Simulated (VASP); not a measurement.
A run of VASP 6.6.1 is set up as follows.

File INCAR:

```
PREC = Accurate ; ENCUT = 400
EDIFF = 1E-6 ; ISMEAR = 0
SIGMA = 0.02 ; LREAL = False
LASPH = True ; NELM = 120
ALGO = Normal ; ISIF = 2
LWAVE = False ; LCHARG = True
LDIPOL = True ; IDIPOL = 3
DIPOL = 0.5 0.5 0.500 ; GGA = PE
IVDW = 12 ; LELF = True
LVHAR = True ; LVACPOTAV = True
NBANDS = 20 ; GGA_COMPAT = False
NELMDL = -8
```

Contents of KPOINTS:

```
regular mesh
0
Gamma
  9 9 1
```

Contents of POSCAR:

```
MoSe2
1.0
    3.1510000000      0.0000000000      0.0000000000
   -1.5755000000      2.7288460473      0.0000000000
    0.0000000000      0.0000000000     32.6832869434
Se Mo
2 1
Direct
    0.3333333333      0.6666666667      0.4514010548
    0.3333333333      0.6666666667      0.5485761035
    0.0000000000      0.0000000000      0.4999876968
```

Potentials or basis: VASP PAW PBE potentials, release 64 (Se, Mo_sv).

Run with:

```sh
$ cat potpaw_PBE.64/Se/POTCAR potpaw_PBE.64/Mo_sv/POTCAR > POTCAR
$ mpirun -np 1 vasp_std > vasp.out
```

(1) Estimate the band gap on the k mesh.

(2) Estimate the largest force.

(3) Estimate the dispersion energy per atom.

Answers

(1) 1.82 eV.

(2) 2.820 eV/Å.

(3) -0.385 eV.

Cost: the PBE+D3(BJ) single point behind this (3 atoms in its input) took 2.1 min on one MPI rank of Intel Xeon 8259CL. The host was shared with other jobs.
